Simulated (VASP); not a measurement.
# Si (R-3) in VASP: single point with PBE

Aim: the single point of Si with PBE.

Everything below comes from runs of VASP 6.6.1. Logs are shortened: lines on timing, memory, paths and dates and some standing lists are left out, and cuts for length are marked.

**1. The cell of the first run**

It takes space group R-3 (No. 148, trigonal). Conventional cell: a = 9.426 Å, b = 9.426 Å, c = 5.652 Å, α = 90.00°, β = 90.00°, γ = 120.00°. Si (site symmetry 1) has 4 Si at 2.34 to 2.38 Å within 3.1 Å. Si (site symmetry 3) has 4 Si at 2.38 to 2.41 Å within 3.1 Å.

**2. Single point, PBE**

INCAR

```
SYSTEM = Si
ALGO = Normal
EDIFF = 1E-6
ENCUT = 500
GGA = PE
GGA_COMPAT = .False.
ISIF = 2
ISMEAR = -1
LASPH = .True.
LCHARG = .False.
LREAL = .False.
LWAVE = .False.
NBANDS = 26
NELM = 120
PREC = Accurate
SIGMA = 0.1
```

KPOINTS

```
k-points
0
Gamma
  5 5 5
  0 0 0
```

POSCAR

```
Si
1.0
    4.7132355000      2.7211877847      1.8839990000
   -4.7132355000      2.7211877847      1.8839990000
    0.0000000000     -5.4423755694      1.8839990000
Si
8
Direct
    0.0171020000      0.7149110000      0.5187600000
    0.2850890000      0.4812400000      0.9828980000
    0.9828980000      0.2850890000      0.4812400000
    0.5187600000      0.0171020000      0.7149110000
    0.4812400000      0.9828980000      0.2850890000
    0.7149110000      0.5187600000      0.0171020000
    0.7128450000      0.7128450000      0.7128450000
    0.2871550000      0.2871550000      0.2871550000
```

Potentials or basis: VASP PAW PBE potentials, release 64 (Si).

Run with:

```sh
$ cat potpaw_PBE.64/Si/POTCAR > POTCAR
$ mpirun -np 1 vasp_std > vasp.out
```

OUTCAR:

```text
SYSTEM = Si
   EDIFF = 1E-6
   ENCUT = 500
   GGA = PE
   ISIF = 2
   ISMEAR = -1
   LASPH = .True.
   LREAL = .False.
   NELM = 120
   PREC = Accurate

 ion  position               nearest neighbor table
   1  0.017  0.715  0.519-   3 2.34   7 2.38   4 2.38   6 2.38
   2  0.285  0.481  0.983-   6 2.34   8 2.38   5 2.38   3 2.38
   3  0.983  0.285  0.481-   1 2.34   8 2.38   5 2.38   2 2.38
   4  0.519  0.017  0.715-   5 2.34   7 2.38   6 2.38   1 2.38
   5  0.481  0.983  0.285-   4 2.34   8 2.38   2 2.38   3 2.38
   6  0.715  0.519  0.017-   2 2.34   7 2.38   4 2.38   1 2.38
   7  0.713  0.713  0.713-   4 2.38   1 2.38   6 2.38   8 2.41
   8  0.287  0.287  0.287-   5 2.38   3 2.38   2 2.38   7 2.41

  LATTYP: Found a trigonal (rhomboedric) cell.
 ALAT       =     5.7592450955
 COS(alpha) =    -0.3394828380

  Lattice vectors:

 A1 = (   4.7132355000,   2.7211877847,   1.8839990000)
 A2 = (  -4.7132355000,   2.7211877847,   1.8839990000)
 A3 = (   0.0000000000,  -5.4423755694,   1.8839990000)

Analysis of symmetry for initial positions (statically):
=====================================================================
 Subroutine PRICEL returns:
 Original cell was already a primitive cell.

 Routine SETGRP: Setting up the symmetry group for a
 trigonal (rhombohedral) supercell.

 Subroutine GETGRP returns: Found  6 space group operations
 (whereof  6 operations were pure point group operations)
 out of a pool of 12 trial point group operations.

The static configuration has the point symmetry S_6 .

Analysis of symmetry for dynamics (positions and initial velocities):
=====================================================================
 Subroutine PRICEL returns:
 Original cell was already a primitive cell.

 Routine SETGRP: Setting up the symmetry group for a
 trigonal (rhombohedral) supercell.

 Subroutine GETGRP returns: Found  6 space group operations
 (whereof  6 operations were pure point group operations)
 out of a pool of 12 trial point group operations.

The dynamic configuration has the point symmetry S_6 .

 Subroutine INISYM returns: Found  6 space group operations
 (whereof  6 operations are pure point group operations),
 and found     1 'primitive' translations

----------------------------------------------------------------------------------------

                                     Primitive cell

  volume of cell :     144.9805

  direct lattice vectors                    reciprocal lattice vectors
     4.713235500  2.721187785  1.883999000     0.106084239  0.061247764  0.176928615
    -4.713235500  2.721187785  1.883999000    -0.106084239  0.061247764  0.176928615
     0.000000000 -5.442375569  1.883999000     0.000000000 -0.122495528  0.176928615

  length of vectors
     5.759245096  5.759245096  5.759245096     0.215195002  0.215195002  0.215195002

  position of ions in fractional coordinates (direct lattice)
     0.017102000  0.714911000  0.518760000
     0.285089000  0.481240000  0.982898000
     0.982898000  0.285089000  0.481240000
     0.518760000  0.017102000  0.714911000
     0.481240000  0.982898000  0.285089000
     0.714911000  0.518760000  0.017102000
     0.712845000  0.712845000  0.712845000
     0.287155000  0.287155000  0.287155000

  ion indices of the primitive-cell ions
   primitive index   ion index
                 1           1
                 2           2
                 3           3
                 4           4
                 5           5
                 6           6
                 7           7
                 8           8

----------------------------------------------------------------------------------------

 KPOINTS: k-points

Automatic generation of k-mesh.
 Grid dimensions read from file:
 generate k-points for:    5    5    5

 Generating k-lattice:

  Cartesian coordinates                     Fractional coordinates (reciprocal lattice)
     0.021216848  0.012249553  0.035385723     0.200000000  0.000000000 -0.000000000
    -0.021216848  0.012249553  0.035385723     0.000000000  0.200000000 -0.000000000
     0.000000000 -0.024499106  0.035385723    -0.000000000 -0.000000000  0.200000000

  Length of vectors
     0.043039000  0.043039000  0.043039000

  Shift w.r.t. Gamma in fractional coordinates (k-lattice)
     0.000000000  0.000000000  0.000000000

 Subroutine IBZKPT returns following result:
 ===========================================

 Found     23 irreducible k-points:

 Following reciprocal coordinates:
            Coordinates               Weight
  0.000000  0.000000  0.000000      1.000000
  0.200000 -0.000000 -0.000000      6.000000
  0.400000  0.000000  0.000000      6.000000
  0.200000  0.200000 -0.000000      6.000000
  0.400000  0.200000 -0.000000      6.000000
 -0.400000  0.000000 -0.200000      6.000000
[... 15 lines left out ...]
  0.400000  0.400000  0.400000      2.000000
 -0.400000  0.400000  0.400000      6.000000
   k-points           NKPTS =     23   k-points in BZ     NKDIM =     23   number of bands    NBANDS=     26
   number of dos      NEDOS =    301   number of ions     NIONS =      8
   total plane-waves  NPLWV =  74088
   dimension x,y,z NGX =    42 NGY =   42 NGZ =   42
   dimension x,y,z NGXF=    84 NGYF=   84 NGZF=   84
   ions per type =               8
   NGX,Y,Z   is equivalent  to a cutoff of  12.12, 12.12, 12.12 a.u.
   NGXF,Y,Z  is equivalent  to a cutoff of  24.25, 24.25, 24.25 a.u.
 SYSTEM =  Si
   PREC   = accura    normal or accurate (medium, high low for compatibility)
   ISTART =      0    job   : 0-new  1-cont  2-samecut
   ICHARG =      2    charge: 1-file 2-atom 10-const
   ISPIN  =      1    spin polarized calculation?
   LNONCOLLINEAR =      F non collinear calculations
   LSORBIT =      F    spin-orbit coupling
   LASPH  =      T    aspherical Exc in radial PAW
   ENCUT  =  500.0 eV  36.75 Ry    6.06 a.u.  10.50 10.50 10.50*2*pi/ulx,y,z
   NELM   =    120;   NELMIN=  2; NELMDL= -5     # of ELM steps
   EDIFF  = 0.1E-05   stopping-criterion for ELM
   LREAL  =      F    real-space projection
   EDIFFG = 0.1E-04   stopping-criterion for IOM
   NSW    =      0    number of steps for IOM
   IBRION =     -1    ionic relax: 0-MD 1-quasi-New 2-CG
   NFREE  =      0    steps in history (QN), initial steepest desc. (CG)
   ISIF   =      2    stress and relaxation
   ISYM   =      2    0-nonsym 1-usesym 2-fastsym
   POTIM  = 0.5000    time-step for ionic-motion
   TEBEG  =    0.0;   TEEND  =   0.0 temperature during run
   PSTRESS=    0.0 pullay stress
   NELECT =      32.0000    total number of electrons
   NUPDOWN=      -1.0000    fix difference up-down
   EMIN   =  10.00;   EMAX   =-10.00  energy-range for DOS
   EFERMI =   0.00;   METHOD = LEGACY
   ISMEAR =    -1;   SIGMA  =   0.10  broadening in eV -4-tet -1-fermi 0-gaus
   EFERMI_NEDOS =   21; number of points for ismear=-14 and -15
   IALGO  =     38    algorithm
   IMIX   =      4    mixing-type and parameters
     AMIX     =   0.40;   BMIX     =  1.00
     AMIX_MAG =   1.60;   BMIX_MAG =  1.00
  volume/ion in A,a.u.               =      18.12       122.30
  Fermi-wavevector in a.u.,A,eV,Ry     =   0.989361  1.869622 13.317872  0.978836
  Thomas-Fermi vector in A             =   2.120955
   LORBIT       =      0    0 simple, 1 ext, 2 COOP (PROOUT), +10 PAW based schemes
   GGA     = PE    functional components
   LHFCALC =     F    Hartree Fock is set to
   AEXX    =    0.0000 exact exchange contribution
   IVDW    =     0    specifies the selected vdW correction
   LEPSILON=     F    determine dielectric tensor
   LRPA    =     F    only Hartree local field effects (RPA)
 non-spin polarized calculation
  energy-cutoff  :      500.00
  volume of cell :      144.98
 maximum number of plane-waves:      3709
 NGX is ok and might be reduce to    42

 number of electron      32.0000000 magnetization

 Free energy of the ion-electron system (eV)
  ---------------------------------------------------
  ext. energy  EPLUGINS =         0.00000000
  ---------------------------------------------------
  free energy    TOTEN  =       -42.11319695 eV

  energy without entropy =      -42.09755787  energy(sigma->0) =      -42.10537741

 E-fermi :   7.1364     XC(G=0): -10.0067

 val. band max:        7.0221631293   @ k =  -0.4000   0.4000   0.4000
 cond. band min:       7.2982062323   @ k =   0.4000   0.4000   0.4000
 fundamental gap:      0.2760431030
 Fermi energy:         7.1363950212

 k-point     1 :       0.0000    0.0000    0.0000
  band No.  band energies     occupation
      1      -5.6097      2.00000
      2      -1.1654      2.00000
      3      -0.7931      2.00000
      4      -0.7931      2.00000
      5      -0.5457      2.00000
      6       0.6274      2.00000
[... 18 lines left out ...]
     25      12.3170      0.00000
     26      12.8713      0.00000

 k-point     2 :       0.2000   -0.0000   -0.0000
  band No.  band energies     occupation
      1      -5.3707      2.00000
      2      -1.9024      2.00000
      3      -1.4196      2.00000
      4      -0.9798      2.00000
      5      -0.6882      2.00000
      6       0.4481      2.00000
[... 18 lines left out ...]
     25      12.0185      0.00000
     26      12.1601      0.00000

 k-point     3 :       0.4000    0.0000    0.0000
  band No.  band energies     occupation
      1      -4.7070      2.00000
      2      -3.2907      2.00000
      3      -1.7793      2.00000
      4      -1.2990      2.00000
      5      -0.8429      2.00000
      6       0.1546      2.00000
[... 543 lines left out ...]
 k-point    22 :       0.4000    0.4000    0.4000
  band No.  band energies     occupation
      1      -3.5111      2.00000
      2      -3.5111      2.00000
      3      -3.4699      2.00000
      4      -1.3308      2.00000
      5      -0.6277      2.00000
      6      -0.6277      2.00000
[... 18 lines left out ...]
     25      10.5308      0.00000
     26      10.6914      0.00000

 k-point    23 :      -0.4000    0.4000    0.4000
  band No.  band energies     occupation
      1      -3.8054      2.00000
      2      -3.0719      2.00000
      3      -2.6090      2.00000
      4      -2.1865      2.00000
      5      -1.5186      2.00000
      6      -0.9065      2.00000
[... 18 lines left out ...]
     25      11.0075      0.00000
     26      11.2167      0.00000

------------------------ aborting loop because EDIFF is reached ----------------------------------------

  FORCE on cell =-STRESS in cart. coord.  units (eV):
  Direction    XX          YY          ZZ          XY          YZ          ZX
  --------------------------------------------------------------------------------------
  -------------------------------------------------------------------------------------
  Total        0.7700740      0.7700740      0.8830881      0.0000000      0.0000000      0.0000000
  in kB        8.5100771      8.5100771      9.7589937      0.0000001      0.0000000      0.0000000
  external PRESSURE =       8.9263826 kB  Pullay stress =       0.0000000 kB

 VOLUME and BASIS-vectors are now :
 -----------------------------------------------------------------------------
  energy-cutoff  :      500.00
  volume of cell :      144.98
      direct lattice vectors                 reciprocal lattice vectors
     4.713235500  2.721187785  1.883999000     0.106084239  0.061247764  0.176928615
    -4.713235500  2.721187785  1.883999000    -0.106084239  0.061247764  0.176928615
     0.000000000 -5.442375569  1.883999000     0.000000000 -0.122495528  0.176928615

 POSITION                                       TOTAL-FORCE (eV/Angst)
 -----------------------------------------------------------------------------------
     -3.28894     -0.83134      2.35646        -0.095621      0.072869      0.094483
     -0.92451     -3.26397      3.29554        -0.110917     -0.046376     -0.094483
      3.28894      0.83134      3.29554         0.095621     -0.072869     -0.094483
      2.36443     -2.43263      2.35646        -0.015295     -0.119245      0.094483
     -2.36443      2.43263      3.29554         0.015295      0.119245     -0.094483
      0.92451      3.26397      2.35646         0.110917      0.046376      0.094483
      0.00000      0.00000      4.02900         0.000000     -0.000000      0.111304
      0.00000      0.00000      1.62300         0.000000     -0.000000     -0.111304
 -----------------------------------------------------------------------------------
    total drift:                                0.000000     -0.000000     -0.000000

  FREE ENERGIE OF THE ION-ELECTRON SYSTEM (eV)
  ---------------------------------------------------
  free  energy   TOTEN  =       -42.1131969451 eV

  energy  without entropy=      -42.0975578739  energy(sigma->0) =      -42.10537741
```

It took 60 s on 1 thread of AMD EPYC 7R13 (Zen 3), shared host; peak memory 0.23 GiB.

What came out:

```
Free energy            : -42.1132 eV
Pressure               : 0.9 GPa
Largest force          : 0.153 eV/Å
Band gap on the k mesh : 0.28 eV (least direct gap 0.74 eV)
```

Forces on the atoms (eV/Å):
```
Si  -0.096  0.073  0.094
Si  -0.111 -0.046 -0.094
Si   0.096 -0.073 -0.094
Si  -0.015 -0.119  0.094
Si   0.015  0.119 -0.094
Si   0.111  0.046  0.094
Si   0.000  0.000  0.111
Si   0.000  0.000 -0.111
```

Stress tensor (GPa, compression positive):
```
0.85 0.00 0.00
0.00 0.85 0.00
0.00 0.00 0.98
```

Levels at points of the mesh, in eV from the valence-band top:
```tsv
k point	band 12	band 13	band 14	band 15	band 16	band 17	band 18	band 19	band 20	band 21
(0.00, 0.00, 0.00)	-3.91	-3.91	-1.25	-1.25	-0.73	1.86	2.09	2.09	4.10	4.10
```
